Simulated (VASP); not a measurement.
MnSe:

```
CELL_PARAMETERS angstrom
0.00000 2.58377 2.58377
2.58377 0.00000 2.58377
2.58377 2.58377 0.00000
ATOMIC_POSITIONS crystal
Mn 0.00000 0.00000 0.00000
Se 0.50000 0.50000 0.50000
```

```yaml
Program: VASP 6.6.1
Task: relaxation of cell and atoms
Functional: LDA
Potentials_or_basis: VASP PAW LDA potentials, release 64 (Mn_pv, Se)
Cutoff: 600 eV
k_mesh: 14 × 14 × 14
Occupations: gaussian, width 0.1 eV
Spin: collinear spin, ferromagnetic start
Starting_moments: "[4.22, 0.11] μB"
```

At the start: pressure -3.2 GPa; volume 17.25 Å³/atom.

Question: Where does the relaxation end?

Answer: Over 5 steps the energy falls by 7.8 meV/atom and the volume is 16.53 Å³/atom (-4.2 %); space group Fm-3m (No. 225, to 0.1 Å) before and after; moment 3.85 μB per cell.

Step by step:
| step | energy change (eV) | largest force (eV/Å) | pressure (GPa) | volume (Å³) |
| --- | --- | --- | --- | --- |
| 1 | 0.0000 | 0.0000 | -3.18 | 34.50 |
| 2 | -0.0152 | 0.0000 | 0.50 | 32.82 |
| 3 | -0.0156 | 0.0000 | 0.10 | 33.01 |
| 4 | -0.0156 | 0.0000 | -0.07 | 33.06 |
| 5 | -0.0156 | 0.0000 | 0.03 | 33.06 |

Final structure:
```cif
data_structure
_symmetry_space_group_name_H-M 'P 1'
_symmetry_Int_Tables_number 1
_cell_length_a 3.6024
_cell_length_b 3.6024
_cell_length_c 3.6024
_cell_angle_alpha 60.000
_cell_angle_beta 60.000
_cell_angle_gamma 60.000
_cell_volume 33.06
loop_
_atom_site_label
_atom_site_type_symbol
_atom_site_fract_x
_atom_site_fract_y
_atom_site_fract_z
_atom_site_occupancy
Mn1 Mn 0.00000 0.00000 0.00000 1
Se1 Se 0.50000 0.50000 0.50000 1
```

Caveat: a cell with one magnetic atom can't hold antiferromagnetic order, which such compounds often take.

The LDA cell relaxation behind this (2 atoms in its input) took 3.4 min (wall time) on one MPI rank of Intel Xeon 8481C. Launch command: `mpirun -np 1 vasp_std > vasp.out`. The host was shared with other jobs.
